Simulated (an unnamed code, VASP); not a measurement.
**Two plane-wave programs on BaTiO3**

POSCAR

```
BaTiO3
1.0
    4.1309223057      0.0000000000      0.0000000000
    0.0000000000      4.1309223057      0.0000000000
    0.0000000000      0.0000000000      4.2775053592
Ba Ti O
1 1 3
Direct
    0.5000000000      0.5000000000      0.5992265788
    0.0000000000      0.0000000000      0.1131517011
    0.0000000000      0.5000000000      0.0601059896
    0.5000000000      0.0000000000      0.0601059896
    0.0000000000      0.0000000000      0.5274067309
```

File INCAR.step1:

```
SYSTEM = BaTiO3
PREC = Accurate
ENCUT = 520
EDIFF = 1E-5
ISMEAR = 0
SIGMA = 0.01
LREAL = .False.
LASPH = .True.
NELM = 100
ALGO = Normal
ISIF = 2
LWAVE = .True.
LCHARG = .False.
NBANDS = 28
GGA = PE
KPAR = 2
```

INCAR.step2

```
SYSTEM = BaTiO3
PREC = Accurate
ENCUT = 520
EDIFF = 1E-7
ISMEAR = 0
SIGMA = 0.01
LREAL = .False.
LASPH = .True.
NELM = 100
ALGO = Normal
ISIF = 2
LWAVE = .False.
LCHARG = .False.
GGA = PE
LHFCALC = .True.
HFSCREEN = 0.2079
PRECFOCK = Fast
NBANDS = 28
ISTART = 1
KPAR = 2
```

File KPOINTS:

```
Automatic mesh
0
Gamma
  4 4 4
  0 0 0
```

Input for the unnamed code:

```yaml
crystal:
  lattice:
    - [4.1309223057, 0.0, 0.0]
    - [0.0, 4.1309223057, 0.0]
    - [0.0, 0.0, 4.2775053592]
  atoms:
    - { symbol: Ba, position: [0.5, 0.5, 0.5992265788] }
    - { symbol: Ti, position: [0.0, 0.0, 0.1131517011] }
    - { symbol: O, position: [0.0, 0.5, 0.0601059896] }
    - { symbol: O, position: [0.5, 0.0, 0.0601059896] }
    - { symbol: O, position: [0.0, 0.0, 0.5274067309] }
kpoints:
  mp_grid: { grid: [4, 4, 4] }
  band_path:
    path:
      - [0.0, 0.0, 0.0]
      - [0.0, 0.5, 0.0]
      - [0.5, 0.5, 0.0]
      - [0.0, 0.0, 0.5]
      - [0.0, 0.5, 0.5]
      - [0.5, 0.5, 0.5]
    npoints: 1
hamiltonian:
  xc: hse06
scf:
  occupations: { method: fixed }
  n_extra_bands: 5
output:
  forces: true
  stress: true
  eigenvalues: true
  write_density: true
  write_potential: true
  elf: true
  volumetric_format: npy
```

Change from the starting cell: hydrostatic strain +4.0%.

Alike in both runs: task single point; functional HSE06; k mesh 4 × 4 × 4; no spin polarisation.

```csv
,VASP,unnamed code
version,VASP 6.6.1,unnamed code
potentials or method,"VASP PAW PBE potentials, release 64 (Ba_sv, Ti_sv, O)","plane waves, PAW"
plane-wave cutoff (eV),520,420
occupations,"gaussian, width 0.01 eV",fixed
valence electrons in the cell,40,40
```

```tsv
	VASP	unnamed code	unnamed code less VASP
gap on the k mesh at the Fermi level (eV)	3.11	3.16	+0.051
pressure (GPa)	-12.9	-14.0	-1.09
traceless stress, the component that is largest in VASP (GPa)	4.17	3.97	-0.193
rms of the force components (eV/Å)	0.121	0.165	+0.0435
```

Atom by atom the forces differ by 0.046 eV/Å (rms over components). The unnamed code's warnings: stress exchange threshold loose, stress scf threshold loose.

Spin-orbit coupling is off throughout.

Time and hardware:

|  | unnamed code | VASP |
| --- | --- | --- |
| wall time | 41 s | not given |
| run on | 2 threads | 2 cores (one MPI rank each) |
| processor | AMD EPYC 7R13 (Zen 3) | AMD EPYC 9R45 (Zen 5) |
| GPUs | 1 NVIDIA H100 GPU | none |
| launch command | not recorded | `mpirun -np 2 vasp_std > vasp.out` |

Each time is that of a single run on a shared host, so it is rough. A time includes anything else that the run computed. The unnamed code was a development build.
